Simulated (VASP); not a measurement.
Os: relaxation of cell and atoms with PBE

Crystal: Os.

```
Os
1.0
     0.00000    2.61356    2.61356
     2.61356    0.00000    2.61356
     2.61356    2.61356    0.00000
Os
2
Cartesian
  -0.6534 -0.6534 -0.6534
  0.6534 0.6534 0.6534
```

This isn't the form of Os at room conditions, which is hcp.

```json
{
  "Program": "VASP 6.6.1",
  "Task": "relaxation of cell and atoms",
  "Functional": "PBE",
  "Potentials or basis": "VASP PAW PBE potentials, release 64 (Os)",
  "Cutoff": "600 eV",
  "k mesh": "13 × 13 × 13",
  "Occupations": "fermi-dirac, width 0.08 eV",
  "Spin": "no spin polarisation",
  "Dipole correction": "no",
  "Further INCAR settings": "ALGO = Normal; EDIFF = 1e-07; IBRION = 2; EDIFFG = -0.005; NSW = 60; ISIF = 3"
}
```

```
Relaxed volume                        : 21.32 Å³/atom
Relaxed cell                          : a = 3.922 Å, b = 3.922 Å, c = 3.922 Å, α = 60.00°, β = 60.00°, γ = 60.00°
Space group after relaxing (to 0.1 Å) : Fd-3m (No. 227)
Pressure after relaxing               : 0.0 GPa
Band gap on the k mesh                : zero (bands 8 and 9 overlap by 1.19 eV)
```

Final structure:
```cif
data_structure
_symmetry_space_group_name_H-M 'P 1'
_symmetry_Int_Tables_number 1
_cell_length_a 3.9216
_cell_length_b 3.9216
_cell_length_c 3.9216
_cell_angle_alpha 60.000
_cell_angle_beta 60.000
_cell_angle_gamma 60.000
_cell_volume 42.65
loop_
_atom_site_label
_atom_site_type_symbol
_atom_site_fract_x
_atom_site_fract_y
_atom_site_fract_z
_atom_site_occupancy
Os1 Os 0.87500 0.87500 0.87500 1
Os2 Os 0.12500 0.12500 0.12500 1
```

Levels at points of the mesh, in eV from the Fermi level:
| k point | band 5 | band 6 | band 7 | band 8 | band 9 | band 10 | band 11 | band 12 |
| --- | --- | --- | --- | --- | --- | --- | --- | --- |
| (0.00, 0.00, 0.00) | -3.56 | -3.56 | -0.55 | -0.55 | -0.55 | 2.55 | 2.55 | 11.28 |

Wall time 5 min on 1 thread of Intel(R) Xeon(R) Processor (Emerald Rapids), with other jobs on the host, peak memory 0.21 GiB.

Caveat: the volume moved by over 15 % at a fixed basis, so the end points are rough; spin-orbit coupling is left out, which moves the levels of the heavy elements.
